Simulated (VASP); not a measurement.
Input of a VASP 6.6.1 run:

Contents of INCAR:

```
PREC = Accurate
ENCUT = 520
EDIFF = 1E-6
ISMEAR = 0
SIGMA = 0.15
LREAL = False
LASPH = True
NELM = 60
ALGO = Fast
ISIF = 2
LWAVE = False
LCHARG = False
GGA = PE
NBANDS = 16
```

The input KPOINTS:

```
regular mesh
0
Gamma
  24 24 12
```

POSCAR

```
Ir
1.0
    2.5891457279      0.0000000000      0.0000000000
   -1.2945728639      2.2422659744      0.0000000000
    0.0000000000      0.0000000000      5.0390107936
Ir
2
Direct
    0.6666666667      0.3333333333      0.7500000000
    0.3333333333      0.6666666667      0.2500000000
```

Potentials or basis: VASP PAW PBE potentials, release 64 (Ir).

Launch:

```bash
$ cat potpaw_PBE.64/Ir/POTCAR > POTCAR
$ mpirun -np 1 vasp_std > vasp.out
```

Problem. Predict the band gap on the k mesh.

Solution. Zero (bands 9 and 10 overlap by 3.46 eV).

Problem. Predict the pressure.

Solution. 13.8 GPa.

Stress tensor (GPa, compression positive):
```
 36.42   0.00   0.00
  0.00  36.42   0.00
  0.00   0.00 -31.37
```

Caveat: the stress differs along the axes, from -31 to 36 GPa; spin-orbit coupling is left out, which moves the levels of the heavy elements.

Run time: the PBE single point behind this (2 atoms in its input) took 1.9 min (wall time) on one MPI rank of Intel Xeon 6975P-C (Granite Rapids). The host was shared, so the time is rough.
